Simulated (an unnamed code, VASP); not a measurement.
One calculation of Al, two programs

```xyz
4
Lattice="2.9261 0.0000 0.0000 -1.4631 2.5341 0.0000 0.0000 0.0000 28.5040" Properties=species:S:1:pos:R:3 pbc="T T T"
Al    1.4631    0.8447   15.3477
Al    0.0000    1.6894   17.6025
Al    2.9261    0.0000   19.8304
Al    1.4631    0.8447   22.0857
```

Alike in both runs: functional PBEsol; k mesh 15 × 15 × 1; occupations methfessel-paxton of order 1, width 0.1 eV; no spin polarisation.

The unnamed code relaxed the structure, and its values are those at the end. VASP's run is a single point on that final structure, the one shown.

|  | VASP | unnamed code |
| --- | --- | --- |
| version | VASP 6.6.1 | unnamed code |
| potentials or method | VASP PAW PBE potentials, release 64 (Al) | scalar-relativistic, plane waves, PAW |
| plane-wave cutoff (eV) | 400 | 420 |
| valence electrons in the cell | 12 | 12 |

```csv
,VASP,unnamed code,unnamed code less VASP
gap on the k mesh at the Fermi level (eV),none,none,-
rms of the force components (eV/Å),0.002,0.003,+0.0019
```

VASP's potentials were made for PBE, not for PBEsol, and the unnamed code warns of the same on its side. A gap of «none» marks a metal or a gap that the smearing closes. The functional is the same, so the differences come from potentials, cutoffs and numerics.

Cost of the runs:

|  | unnamed code | VASP |
| --- | --- | --- |
| wall time | 5.8 s | not given |
| run on | 4 threads | 1 core |
| processor | Intel Xeon Platinum 8488C (Sapphire Rapids) | Intel Xeon 8259CL |
| launch command | `dft run input.yaml --threads 4 --pin off --max-ram 10240MiB --backend cpu --events-out ev --progress --plain --runs-dir out` | `mpirun -np 1 vasp_std > vasp.out` |

Each time is that of a single run on a host shared with other jobs, which can slow it. The unnamed code's time covers its whole relaxation, of 3 steps. The unnamed code was a development build.
